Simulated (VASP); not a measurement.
Runs of VASP 6.6.1 on Fe. The structure is that of space group Fd-3m (No. 227), or close to it. The cells are those of the table. This isn't the form of Fe at room conditions, which is bcc.

| cell | k mesh | gap on the mesh (eV) | pressure (GPa) |
| --- | --- | --- | --- |
| a = 3.324 Å, angles 60.0°, 2 atoms | 13 × 13 × 13 | none | (a) |
| a = 3.514 Å, angles 60.0°, 2 atoms | 13 × 13 × 13 | none | -6.4 |
| a = 3.469 Å, angles 60.0°, 2 atoms | 11 × 11 × 11 | none | -1.2 |
| a = 3.422 Å, angles 60.0°, 2 atoms | 13 × 13 × 13 | none | 5.3 |
| a = 3.469 Å, angles 60.0°, 2 atoms | 13 × 13 × 13 | none | -1.2 |
| a = 3.374 Å, angles 60.0°, 2 atoms | 13 × 13 × 13 | none | 13.4 |

Alike in all rows: task single point; level revPBE; potentials or basis VASP PAW PBE potentials, release 64 (Fe_sv); no spin polarisation; cutoff (eV) 690; smearing fermi-dirac 0.1 eV.

Problem. Estimate the missing entries.

Solution. (a) 23.5.

Caveats: the PAW data sets were made with another functional, which shifts forces and pressure a little; the run has no spin polarisation; the cell stands under pressure (at least some runs); the cell stands under tension (at least some runs).

A gap of «none» marks levels without a gap at the run's occupations.

Run times: 6 timed runs behind this (revPBE single point; inputs of 2 atoms) needed 33 s to 1.9 min of wall time each (median 41 s), on one MPI rank of various AMD EPYC and Intel Xeon processors. Launch command: `mpirun -np 1 vasp_std > vasp.out`. The hosts were shared with other jobs.
